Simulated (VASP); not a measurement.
Here is a VASP 6.6.1 calculation.

Contents of INCAR:

```
SYSTEM = Ta5AlB2
PREC = Accurate ; ENCUT = 500
EDIFF = 1E-6 ; ISMEAR = 0
SIGMA = 0.2 ; LREAL = .False.
LASPH = .True. ; NELM = 120
ALGO = Normal ; ISIF = 2
LWAVE = .False. ; LCHARG = .False.
GGA = PE ; NBANDS = 42
GGA_COMPAT = .False.
```

Contents of KPOINTS:

```
Automatic mesh
0
Gamma
  4 4 3
  0 0 0
```

Contents of POSCAR:

```
Ta5AlB2
1.0
    4.5652221126      0.0000000000      0.0000000000
   -2.2826110563      3.9535983234      0.0000000000
    0.0000000000      0.0000000000      7.1106072489
Ta Al B
5 1 2
Direct
    0.3333333333      0.6666666667      0.1981649357
    0.6666666667      0.3333333333      0.1981649357
    0.6666666667      0.3333333333      0.8018350643
    0.3333333333      0.6666666667      0.8018350643
    0.0000000000      0.0000000000      0.5000000000
    0.0000000000      0.0000000000      0.0000000000
    0.3333333333      0.6666666667      0.5000000000
    0.6666666667      0.3333333333      0.5000000000
```

Potentials or basis: VASP PAW PBE potentials, release 64 (Ta_pv, Al, B).

Run with:

```console
$ cat potpaw_PBE.64/Ta_pv/POTCAR potpaw_PBE.64/Al/POTCAR potpaw_PBE.64/B/POTCAR > POTCAR
$ mpirun -np 1 vasp_std > vasp.out
```

**Question.** Estimate the band gap on the k mesh.

**Answer.** Zero (bands 32 and 33 overlap by 0.65 eV).

**Question.** Predict the pressure.

**Answer.** 0.3 GPa.

**Question.** What does it give for the largest force?

**Answer.** 0.068 eV/Å.

Forces on the atoms (eV/Å):
```
Ta   0.000  0.000 -0.068
Ta   0.000  0.000 -0.068
Ta   0.000  0.000  0.068
Ta   0.000  0.000  0.068
Ta   0.000  0.000  0.000
Al   0.000  0.000  0.000
B    0.000  0.000  0.000
B    0.000  0.000  0.000
```

Caveat: the k points lie up to 0.40 Å⁻¹ apart, too coarse for converged energies and pressures of a metal; spin-orbit coupling is left out, which moves the levels of the heavy elements.

The PBE single point behind this (8 atoms in its input) took 52 s on one MPI rank of Intel Xeon 8481C. The host was shared with other jobs, which can slow a run.
